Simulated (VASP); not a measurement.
Write the native input for VASP 6.6.1 that does the following.

```yaml
Task: single point
Functional: PBE
Potentials_or_basis: VASP PAW PBE potentials, release 64 (Zn, O)
Cutoff: 600 eV
k_mesh: 6 × 6 × 4
Occupations: gaussian, width 0.1 eV
Spin: no spin polarisation
Dipole_correction: no
Further_INCAR_settings: ALGO = Normal; EDIFF = 1e-06; NBANDS = 29
```

The structure of Zn3O lies in POSCAR:

```
Zn3O
1.0
    2.9918339768      0.0000000000      0.0000000000
   -1.4959169884      2.5910042278      0.0000000000
    0.0000000000      0.0000000000      6.7692112214
Zn O
3 1
Direct
    0.3333333333      0.6666666667      0.1956248166
    0.6666666667      0.3333333333      0.8043751834
    0.0000000000      0.0000000000      0.5000000000
    0.0000000000      0.0000000000      0.0000000000
```

One way to write it, as run:

INCAR

```
SYSTEM = Zn3O
  ALGO = Normal
  EDIFF = 1E-6
  ENCUT = 600
  GGA = PE
  GGA_COMPAT = .FALSE.
  ISIF = 2
  ISMEAR = 0
  LASPH = .TRUE.
  LCHARG = .TRUE.
  LELF = .TRUE.
  LREAL = .FALSE.
  LVHAR = .TRUE.
  LWAVE = .FALSE.
  NBANDS = 29
  NELM = 120
  PREC = Accurate
  SIGMA = 0.1
```

KPOINTS

```
k-points
0
G
  6 6 4
  0 0 0
```

Potentials or basis: VASP PAW PBE potentials, release 64 (Zn, O).

Launch:

```sh
$ cat potpaw_PBE.64/Zn/POTCAR potpaw_PBE.64/O/POTCAR > POTCAR
$ mpirun -np 1 vasp_std > vasp.out
```

It gave:

```
Pressure               : 1.0 GPa
Largest force          : 0.055 eV/Å
Band gap on the k mesh : zero (bands 21 and 22 overlap by 0.41 eV)
```

Caveat: the k points lie up to 0.40 Å⁻¹ apart; semilocal functionals underestimate gaps, and a narrow one can read as zero.

It took 37 s on 1 thread of Intel Xeon 8481C (shared host), peak memory 0.19 GiB.
